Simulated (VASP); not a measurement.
NaCl:

```
Na Cl
1.0
     3.89227    0.00000    0.00000
    -1.94614    3.37081    0.00000
     0.00000    0.00000    6.73682
Na Cl
2 2
Direct
  0.00000 0.00000 0.00000
  0.00000 0.00000 0.50000
  0.33333 0.66667 0.25000
  0.66667 0.33333 0.75000
```

Base run:

```yaml
Program: VASP 6.6.1
Functional: PBE
Potentials_or_basis: VASP PAW PBE potentials, release 64 (Na_pv, Cl)
Cutoff: 520 eV
k_mesh: 12 × 12 × 4
Occupations: gaussian, width 0.01 eV
Spin: no spin polarisation
```

Its results: band gap on the k mesh 5.07 eV; pressure 1.2 GPa.

**Question.** The run is repeated on the same cell with these changes: functional from PBE to r2SCAN; k mesh from 12 × 12 × 4 to 6 × 6 × 4. What comes out?

**Answer.** Band gap on the k mesh 5.89 eV; pressure -0.2 GPa.

Several settings changed at once.

Caveats: the PAW data sets were made with another functional, which shifts forces and pressure a little (at least some runs).

A k mesh can miss the band edges.

Wall-clock times with 4 atoms in the input: PBE single point, 41 s; r2SCAN single point, 80 s. They ran on one MPI rank of Intel Xeon 6975P-C (Granite Rapids). Launch command: `mpirun -np 1 vasp_std > vasp.out`. This isn't a like-for-like benchmark. The hosts were shared with other jobs.
